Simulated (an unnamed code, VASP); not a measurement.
# One calculation of Al4GaRu2, two programs

```xyz
7
Lattice="3.3639 -3.7713 -0.0842 3.3639 3.7713 -0.0842 -0.1108 0.0000 4.3733" Properties=species:S:1:pos:R:3 pbc="T T T"
Al    4.4118    2.3736    1.0116
Al    2.2051   -2.3736    3.1933
Al    2.2051    2.3736    3.1933
Al    4.4118   -2.3736    1.0116
Ga    3.3639    0.0000   -0.0842
Ru    5.6109    0.0000    0.9154
Ru    1.0060    0.0000    3.2896
```

Alike in both runs: functional PBE; k mesh 3 × 3 × 4; occupations gaussian, width 0.2 eV; no spin polarisation.

The unnamed code relaxed the structure, and its values are those at the end. VASP's run is a single point on that final structure, the one shown.

```csv
,VASP,unnamed code
version,VASP 6.6.1,unnamed code
potentials or method,"VASP PAW PBE potentials, release 64 (Al, Ga_d, Ru_pv)","scalar-relativistic, plane waves, PAW"
plane-wave cutoff (eV),520,420
valence electrons in the cell,53,57
```

```tsv
	VASP	unnamed code	unnamed code less VASP
gap on the k mesh at the Fermi level (eV)	none	none	-
pressure (GPa)	0.2	0.1	-0.03
rms of the force components (eV/Å)	0.012	0.015	+0.0024
```

A gap of «none» marks a metal or a gap that the smearing closes. With one functional, cell and mesh, what is left measures potentials, basis and numerics. VASP's potentials hold 53 valence electrons a cell and the unnamed code's 57, so a difference there can come from the potentials and not from the codes.

The k mesh is coarse, so the values compare programs but aren't converged.

Cost of the runs:

- unnamed code: 23 s of wall time on 1 thread of an Arm Neoverse V1, started by `dft run input.yaml --threads 1 --pin off --max-ram 2560MiB --backend cpu --events-out ev --progress --plain --runs-dir out`.

Each time is that of a single run on a host shared with other jobs, which can slow it. The unnamed code's time covers its whole relaxation, of 5 steps. The unnamed code was a development build. These times show the scale of the cost.
